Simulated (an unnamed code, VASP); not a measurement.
# Two plane-wave programs on RePt2

File POSCAR:

```
RePt2
1.0
    0.0000000000      0.0000000000      3.9077452200
    2.7429078200      0.0000000000      0.0000000000
    1.3714539100      4.1113671800     -1.9538721100
Re Pt
1 2
Direct
    0.0000000000      0.0000000000      0.0000000000
    0.3530000000      0.6470000000      0.7060000000
    0.6470000000      0.3530000000      0.2940000000
```

INCAR.step1

```
ALGO = Normal
EDIFF = 1E-4
ENCUT = 520
GGA = PE
ISMEAR = 0
LASPH = T
LCHARG = F
LDAU = T
LDAUJ = 0 0
LDAUL = 2 -1
LDAUTYPE = 2
LDAUU = 2 0
LMAXMIX = 4
LREAL = F
LWAVE = T
NBANDS = 20
NELM = 150
PREC = Accurate
SIGMA = 0.05
```

Contents of INCAR.step2:

```
ALGO = Normal
EDIFF = 1E-6
ENCUT = 520
ISIF = 2
ISMEAR = 0
ISTART = 1
LASPH = T
LCHARG = F
LDAU = T
LDAUJ = 0 0
LDAUL = 2 -1
LDAUPRINT = 1
LDAUTYPE = 2
LDAUU = 2 0
LMAXMIX = 4
LMIXTAU = T
LREAL = F
LWAVE = F
METAGGA = R2SCAN
NBANDS = 20
NELM = 150
PREC = Accurate
SIGMA = 0.05
```

File KPOINTS:

```
k-points
0
Gamma
  7 7 7
```

Input for the unnamed code:

```yaml
crystal:
  lattice:
    - [0.0, 0.0, 3.90774522]
    - [2.74290782, 0.0, 0.0]
    - [1.37145391, 4.11136718, -1.95387211]
  atoms:
    - { symbol: Re, position: [0.0, 0.0, 0.0] }
    - { symbol: Pt, position: [0.353, 0.647, 0.706] }
    - { symbol: Pt, position: [0.647, 0.353, 0.294] }
  symmetry: { tolerance: 0.0003 }
kpoints:
  mp_grid: { grid: [7, 7, 7], shift: [0, 0, 0] }
magnetization:
  spin_polarized: false
scf:
  occupations: { method: gaussian, width: 0.05 }
hamiltonian:
  pseudopotentials: { kind: paw }
  xc: r2scan
  hubbard: { sites: [{ species: Re, l: d, u_eff: 2.0 }], double_counting: fll }
basis:
  ecutwfc: 500
output:
  forces: true
  stress: true
  eigenvalues: true
  write_density: true
  write_potential: true
  elf: true
  volumetric_format: npy
```

Alike in both runs: task single point; functional r2SCAN; k mesh 7 × 7 × 7; occupations gaussian, width 0.05 eV; no spin polarisation; Hubbard terms Re d U = 2.0 eV.

```csv
,VASP,unnamed code
version,VASP 6.6.1,unnamed code
potentials or method,"VASP PAW PBE potentials, release 64 (Re, Pt)",PAW plane waves
plane-wave cutoff (eV),520,500
valence electrons in the cell,27,51
```

```csv
,VASP,unnamed code,unnamed code less VASP
gap on the k mesh at the Fermi level (eV),none,none,-
pressure (GPa),15.1,13.4,-1.67
"traceless stress, the component that is largest in VASP (GPa)",12.08,11.98,-0.100
rms of the force components (eV/Å),2.241,2.181,-0.0594
```

VASP's potentials were made for PBE, not for r2SCAN. The programs project onto different local orbitals, so the same U acts differently, and such runs can settle in different states. Atom by atom the forces differ by 0.059 eV/Å (rms over components). A gap of «none» marks a metal or a gap that the smearing closes. VASP's potentials hold 27 valence electrons a cell and the unnamed code's 51, so a difference there can come from the potentials and not from the codes. The unnamed code's warnings: filled band counts differ across k points, structure snapped to symmetry.

Spin-orbit coupling is off throughout.

Time and hardware:

- unnamed code: 11 s of wall time on 1 thread of an Intel Xeon 6975P-C (Granite Rapids), started by `dft run input.yaml --threads 1 --pin off --max-ram 2560MiB --backend cpu --events-out ev --progress --plain --runs-dir out`.

Each time is that of a single run on a host shared with other jobs, which can slow it. A run may also have computed things that aren't shown. The unnamed code was a development build. These times show the scale of the cost.
